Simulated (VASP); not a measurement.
Set up this calculation in VASP 6.6.1, as the native input.

* Task: single point
* Functional: PBE
* Potentials or basis: VASP PAW PBE potentials, release 64 (Ca_sv, Ru_pv, O)
* Cutoff: 520 eV
* k mesh: 12 × 12 × 4
* Occupations: gaussian, width 0.02 eV
* Spin: no spin polarisation
* Dipole correction: no
* Further INCAR settings: ALGO = Normal; EDIFF = 1e-07; NBANDS = 35

The structure of Ca2RuO3 lies in POSCAR:

```
Ca2RuO3
1.0
    3.3761221081      0.0000000000      0.0000000000
   -1.6880610541      2.9238075118      0.0000000000
    0.0000000000      0.0000000000      7.4777225305
Ca Ru O
2 1 3
Direct
    0.3333333333      0.6666666667      0.3122021371
    0.6666666667      0.3333333333      0.6877978629
    0.0000000000      0.0000000000      0.0000000000
    0.3333333333      0.6666666667      0.8728309869
    0.6666666667      0.3333333333      0.1271690131
    0.0000000000      0.0000000000      0.5000000000
```

The cell was generated, and may not be a known phase.

One way to write it, as run:

INCAR

```
PREC = Accurate
ENCUT = 520
EDIFF = 1E-7
ISMEAR = 0
SIGMA = 0.02
LREAL = False
LASPH = True
NELM = 100
ALGO = Normal
ISIF = 2
LWAVE = False
LCHARG = True
GGA = PE
LELF = True
LVHAR = True
NBANDS = 35
```

KPOINTS

```
Automatic mesh
0
Gamma
  12 12 4
```

Potentials or basis: VASP PAW PBE potentials, release 64 (Ca_sv, Ru_pv, O).

Run with:

```sh
$ cat potpaw_PBE.64/Ca_sv/POTCAR potpaw_PBE.64/Ru_pv/POTCAR potpaw_PBE.64/O/POTCAR > POTCAR
$ mpirun -np 1 vasp_std > vasp.out
```

It gave:

```json
{
  "Pressure": "0.6 GPa",
  "Largest force": "0.026 eV/Å",
  "Band gap on the k mesh": "1.51 eV (least direct gap 1.74 eV)"
}
```

Wall time 94 s on 1 thread of Intel(R) Xeon(R) 6975P-C (Granite Rapids), with other jobs on the host, peak memory 0.3 GiB.
